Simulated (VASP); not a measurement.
# HfB2W3 (P6/mmm) in VASP: further runs, part 2 of 2

VASP 6.6.1.

### Step 3. Single point, PBE

This run uses another cell than the first one, of 14.18 Å³/atom.

INCAR

```
SYSTEM = HfB2W3
PREC = Accurate
ENCUT = 520
EDIFF = 1E-6
ISMEAR = 0
SIGMA = 0.1
LREAL = .False.
LASPH = .True.
NELM = 100
ALGO = Fast
ISIF = 2
LWAVE = .False.
LCHARG = .False.
GGA = PE
NBANDS = 38
```

KPOINTS

```
regular mesh
0
Gamma
  6 6 6
  0 0 0
```

POSCAR

```
HfB2W3
1.0
    5.3879897398      0.0000000000      0.0000000000
   -2.6939948699      4.6661359900      0.0000000000
    0.0000000000      0.0000000000      3.3852045273
Hf B W
1 2 3
Direct
    0.0000000000      0.0000000000      0.0000000000
    0.3333333333      0.6666666667      0.0000000000
    0.6666666667      0.3333333333      0.0000000000
    0.5000000000      0.0000000000      0.5000000000
    0.5000000000      0.5000000000      0.5000000000
    0.0000000000      0.5000000000      0.5000000000
```

Potentials or basis: VASP PAW PBE potentials, release 64 (Hf_pv, B, W_sv).

Launch:

```console
> cat potpaw_PBE.64/Hf_pv/POTCAR potpaw_PBE.64/B/POTCAR potpaw_PBE.64/W_sv/POTCAR > POTCAR
> mpirun -np 1 vasp_std > vasp.out
```

It took 2.5 min on 1 thread of Oxide Virtual Turin-like, shared host; peak memory 0.22 GiB.

The run converged. Its results:

* Free energy: -62.6165 eV
* Pressure: 0.0 GPa
* Band gap on the k mesh: zero (bands 29 and 30 overlap by 1.21 eV)

Stress tensor (GPa, compression positive):
```
 0.20  0.00  0.00
 0.00  0.20  0.00
 0.00  0.00 -0.31
```

Levels at points of the mesh, in eV from the Fermi level:
```tsv
k point	band 27	band 28	band 29	band 30	band 31	band 32
(0.00, 0.00, 0.00)	-0.93	-0.93	0.44	1.07	1.07	1.72
(0.50, 0.00, 0.00)	-1.15	-0.88	-0.44	-0.38	0.70	1.19
(0.00, 0.00, 0.50)	-0.49	-0.49	0.62	0.86	0.86	1.50
(0.50, 0.00, 0.50)	-1.56	-0.46	0.22	0.45	1.26	1.52
```

Caveat: spin-orbit coupling is left out, which moves the levels of the heavy elements.

### Step 4. Relaxation of cell and atoms, PBE

INCAR

```
ALGO = Fast
EDIFF = 1E-7
EDIFFG = -0.04
ENCUT = 600
GGA = PE
IBRION = 2
ISIF = 3
ISMEAR = 0
LASPH = T
LCHARG = F
LREAL = F
LWAVE = F
NELM = 100
NSW = 90
PREC = Accurate
SIGMA = 0.1
```

KPOINTS

```
k-points
0
Gamma
  6 6 6
```

POSCAR

```
HfB2W3
1.0
    5.4960105800      0.0000000000      0.0000000000
   -2.7480052900      4.7596847900      0.0000000000
    0.0000000000      0.0000000000      3.1483659800
Hf B W
1 2 3
Direct
    0.0000000000      0.0000000000      0.0000000000
    0.3333333300      0.6666666700      0.0000000000
    0.6666666700      0.3333333300      0.0000000000
    0.5000000000      0.0000000000      0.5000000000
    0.5000000000      0.5000000000      0.5000000000
    0.0000000000      0.5000000000      0.5000000000
```

Launch:

```console
> cat potpaw_PBE.64/Hf_pv/POTCAR potpaw_PBE.64/B/POTCAR potpaw_PBE.64/W_sv/POTCAR > POTCAR
> mpirun -np 1 vasp_std > vasp.out
```

It took 21 min on 1 thread of Oxide Virtual Turin-like, shared host; peak memory 0.28 GiB.

It converged, with:

```yaml
Free_energy: -62.6181 eV
Relaxed_volume: 14.19 Å³/atom
Relaxed_cell: a = 5.394 Å, b = 5.394 Å, c = 3.378 Å, α = 90.00°, β = 90.00°, γ = 120.00°
Space_group_after_relaxing_to_0.1_Å: P6/mmm (No. 191)
Energy_gained_by_relaxing: 45.8 meV/atom
Ionic_steps: 8
Pressure_after_relaxing: 0.0 GPa
Band_gap_on_the_k_mesh: zero (bands 29 and 30 overlap by 1.18 eV)
```

The path:
```
step  energy change (eV)  largest force (eV/Å)  pressure (GPa)  volume (Å³)
   1              0.0000                0.0000            9.11        82.36
   2              0.2259                0.0000          -16.70        91.99
   3             -0.1012                0.0000           -1.50        85.68
   4             -0.1996                0.0000           -2.03        85.78
   5             -0.2687                0.0000           -2.13        85.83
   6             -0.2700                0.0000           -2.11        85.83
   7             -0.2409                0.0000            5.90        83.26
   8             -0.2747                0.0000           -0.01        85.12
```

Final structure:
```cif
data_structure
_symmetry_space_group_name_H-M 'P 1'
_symmetry_Int_Tables_number 1
_cell_length_a 5.3943
_cell_length_b 5.3943
_cell_length_c 3.3777
_cell_angle_alpha 90.000
_cell_angle_beta 90.000
_cell_angle_gamma 120.000
_cell_volume 85.12
loop_
_atom_site_label
_atom_site_type_symbol
_atom_site_fract_x
_atom_site_fract_y
_atom_site_fract_z
_atom_site_occupancy
Hf1 Hf 0.00000 0.00000 0.00000 1
B1 B 0.33333 0.66667 0.00000 1
B2 B 0.66667 0.33333 0.00000 1
W1 W 0.50000 0.00000 0.50000 1
W2 W 0.50000 0.50000 0.50000 1
W3 W 0.00000 0.50000 0.50000 1
```

Levels at points of the mesh, in eV from the Fermi level:
```tsv
k point	band 27	band 28	band 29	band 30	band 31	band 32
(0.00, 0.00, 0.00)	-0.95	-0.95	0.46	1.05	1.05	1.69
(0.50, 0.00, 0.00)	-1.16	-0.88	-0.42	-0.35	0.71	1.16
(0.00, 0.00, 0.50)	-0.50	-0.50	0.68	0.84	0.84	1.48
(0.50, 0.00, 0.50)	-1.55	-0.46	0.22	0.42	1.30	1.52
```

Caveat: spin-orbit coupling is left out, which moves the levels of the heavy elements.

### Step 5. Single point, PBE

This run uses another cell than the first one, of 14.18 Å³/atom.

INCAR

```
PREC = Accurate ; ENCUT = 520
EDIFF = 1E-6 ; ISMEAR = 0
SIGMA = 0.1 ; LREAL = False
LASPH = True ; NELM = 100
ALGO = Fast ; ISIF = 2
LWAVE = False ; LCHARG = False
GGA = PE ; NBANDS = 38
```

KPOINTS

```
Automatic mesh
0
Gamma
  12 12 12
```

POSCAR

```
HfB2W3
1.0
    5.4016443041      0.0000000000      0.0000000000
   -2.7008221521      4.6779611896      0.0000000000
    0.0000000000      0.0000000000      3.3666267708
Hf B W
1 2 3
Direct
    0.0000000000      0.0000000000      0.0000000000
    0.3333333333      0.6666666667      0.0000000000
    0.6666666667      0.3333333333      0.0000000000
    0.5000000000      0.0000000000      0.5000000000
    0.5000000000      0.5000000000      0.5000000000
    0.0000000000      0.5000000000      0.5000000000
```

Potentials or basis: VASP PAW PBE potentials, release 64 (Hf_pv, B, W_sv).

Launch:

```console
> cat potpaw_PBE.64/Hf_pv/POTCAR potpaw_PBE.64/B/POTCAR potpaw_PBE.64/W_sv/POTCAR > POTCAR
> mpirun -np 1 vasp_std > vasp.out
```

OUTCAR:

```text
PREC = Accurate
   ENCUT = 520
   EDIFF = 1E-6
   ISMEAR = 0
   LREAL = False
   LASPH = True
   NELM = 100
   ISIF = 2
   GGA = PE

 ion  position               nearest neighbor table
   1  0.000  0.000  0.000-   4 3.18   4 3.18   4 3.18   4 3.18   5 3.18   5 3.18   5 3.18   5 3.18
                             6 3.18   6 3.18   6 3.18   6 3.18
   2  0.333  0.667  0.000-   6 2.29   6 2.29   4 2.29   4 2.29   5 2.29   5 2.29
   3  0.667  0.333  0.000-   6 2.29   6 2.29   4 2.29   4 2.29   5 2.29   5 2.29
   4  0.500  0.000  0.500-   2 2.29   3 2.29   2 2.29   3 2.29   6 2.70   6 2.70   5 2.70   5 2.70
                             1 3.18   1 3.18   1 3.18   1 3.18
   5  0.500  0.500  0.500-   2 2.29   3 2.29   2 2.29   3 2.29   6 2.70   6 2.70   4 2.70   4 2.70
                             1 3.18   1 3.18   1 3.18   1 3.18
   6  0.000  0.500  0.500-   2 2.29   3 2.29   2 2.29   3 2.29   5 2.70   5 2.70   4 2.70   4 2.70
                             1 3.18   1 3.18   1 3.18   1 3.18

  LATTYP: Found a hexagonal cell.
 ALAT       =     5.4016443041
 C/A-ratio  =     0.6232596190

  Lattice vectors:

 A1 = (   5.4016443041,   0.0000000000,   0.0000000000)
 A2 = (  -2.7008221521,   4.6779611896,   0.0000000000)
 A3 = (   0.0000000000,   0.0000000000,   3.3666267708)

[... 190 lines left out ...]
 k-point     1 :       0.0000    0.0000    0.0000
  band No.  band energies     occupation
      1     -65.2988      2.00000
      2     -65.1914      2.00000
      3     -65.1914      2.00000
      4     -30.3399      2.00000
      5     -29.7349      2.00000
      6     -29.7349      2.00000
[... 973 lines left out ...]
     37      12.4846      0.00000
     38      13.2961      0.00000

 [... further k-points ...]

------------------------ aborting loop because EDIFF is reached ----------------------------------------

  FORCE on cell =-STRESS in cart. coord.  units (eV):
  Direction    XX          YY          ZZ          XY          YZ          ZX
  --------------------------------------------------------------------------------------
  -------------------------------------------------------------------------------------
  Total        0.0117295      0.0117295     -0.0154377     -0.0000000      0.0000000     -0.0000000
  in kB        0.2209085      0.2209085     -0.2907467     -0.0000000      0.0000000     -0.0000000
  external PRESSURE =       0.0503568 kB  Pullay stress =       0.0000000 kB

 VOLUME and BASIS-vectors are now :
 -----------------------------------------------------------------------------
  energy-cutoff  :      520.00
  volume of cell :       85.07
      direct lattice vectors                 reciprocal lattice vectors
     5.401644304  0.000000000  0.000000000     0.185128813  0.106884170  0.000000000
    -2.700822152  4.677961190  0.000000000     0.000000000  0.213768340  0.000000000
     0.000000000  0.000000000  3.366626771     0.000000000  0.000000000  0.297033223

 POSITION                                       TOTAL-FORCE (eV/Angst)
 -----------------------------------------------------------------------------------
      0.00000      0.00000      0.00000        -0.000000      0.000000      0.000000
     -0.00000      3.11864      0.00000        -0.000000      0.000000      0.000000
      2.70082      1.55932      0.00000         0.000000      0.000000      0.000000
      2.70082      0.00000      1.68331        -0.000000      0.000000      0.000000
      1.35041      2.33898      1.68331        -0.000000      0.000000      0.000000
     -1.35041      2.33898      1.68331        -0.000000      0.000000      0.000000
 -----------------------------------------------------------------------------------
    total drift:                               -0.000000      0.000000     -0.000000

  FREE ENERGIE OF THE ION-ELECTRON SYSTEM (eV)
  ---------------------------------------------------
  free  energy   TOTEN  =       -62.5948759994 eV

  energy  without entropy=      -62.5822480342  energy(sigma->0) =      -62.58856202
```

Run time: 9.4 min. Hardware: 1 thread of Oxide Virtual Turin-like, shared host; peak memory 0.45 GiB.

What came out:

| Item | Value |
| --- | --- |
| Free energy | -62.5949 eV |
| Pressure | 0.0 GPa |
| Band gap on the k mesh | zero (bands 29 and 30 overlap by 1.24 eV) |

Caveat: spin-orbit coupling is left out, which moves the levels of the heavy elements.

### Step 6. The runs side by side

```csv
task,cell,k mesh,cutoff (eV),gap on the mesh (eV),pressure (GPa)
single point,"a = 5.496, b = 5.496, c = 3.148 Å, angles 90.0, 90.0, 120.0°, 6 atoms",6 × 6 × 6,520,none,9.1
single point,"a = 5.388, b = 5.388, c = 3.385 Å, angles 90.0, 90.0, 120.0°, 6 atoms",6 × 6 × 6,520,none,0.0
relaxation of cell and atoms,"relaxed from a = 5.496, b = 5.496, c = 3.148 Å, angles 90.0, 90.0, 120.0°, 6 atoms",6 × 6 × 6,600,none,0.0
single point,"a = 5.402, b = 5.402, c = 3.367 Å, angles 90.0, 90.0, 120.0°, 6 atoms",12 × 12 × 12,520,none,0.0
```

Alike in all rows: level PBE; potentials or basis VASP PAW PBE potentials, release 64 (Hf_pv, B, W_sv); no spin polarisation; smearing gaussian 0.1 eV.

Caveats: spin-orbit coupling is left out, which moves the levels of the heavy elements; the stress differs along the axes, from 7 to 14 GPa (at least some runs).

Absolute energies hang on the potentials; compare differences alone.
